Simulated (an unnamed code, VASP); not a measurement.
**La4TaO: VASP beside the unnamed code**

```
CELL_PARAMETERS angstrom
2.64740 -3.30270 0.00000
2.64740 3.30270 0.00000
0.00000 0.00000 10.32231
ATOMIC_POSITIONS crystal
La 0.50000 0.50000 0.29731
La 0.50000 0.50000 0.70269
La 0.78601 0.21399 0.50000
La 0.21399 0.78601 0.50000
Ta 0.50000 0.50000 0.00000
O 0.00000 0.00000 0.00000
```

Alike in both runs: task single point; functional PBE; k mesh 4 × 4 × 2; occupations gaussian, width 0.1 eV; no spin polarisation.

|  | VASP | unnamed code |
| --- | --- | --- |
| version | VASP 6.6.1 | unnamed code |
| potentials or method | VASP PAW PBE potentials, release 64 (La, Ta_pv, O) | scalar-relativistic, plane waves, PAW |
| plane-wave cutoff (eV) | 520 | 420 |
| valence electrons in the cell | 61 | 63 |

```tsv
	VASP	unnamed code	unnamed code less VASP
gap on the k mesh at the Fermi level (eV)	none	none	-
pressure (GPa)	3.4	3.5	+0.02
traceless stress, the component that is largest in VASP (GPa)	-4.23	-4.22	+0.015
rms of the force components (eV/Å)	1.137	1.136	-0.0007
```

Atom by atom the forces differ by 0.005 eV/Å (rms over components). A gap of «none» marks a metal or a gap that the smearing closes. With one functional, cell and mesh, what is left measures potentials, basis and numerics. VASP's potentials hold 61 valence electrons a cell and the unnamed code's 63, so a difference there can come from the potentials and not from the codes.

The k mesh is coarse, so the values compare programs but aren't converged. Spin-orbit coupling is off throughout.

How long it took:

|  | VASP | unnamed code |
| --- | --- | --- |
| wall time | not given | 6.4 s |
| run on | 1 core | 1 thread |
| processor | Intel Xeon Platinum 8375C (Ice Lake) | Arm Neoverse V2 |
| launch command | `mpirun -np 1 vasp_std > vasp.out` | `dft run input.yaml --threads 1 --pin off --max-ram 2560MiB --backend cpu --events-out ev --progress --plain --runs-dir out` |

Each time is that of a single run on a shared host, so it is rough. A run may also have computed things that aren't shown. The unnamed code was a development build. These times show the scale of the cost.
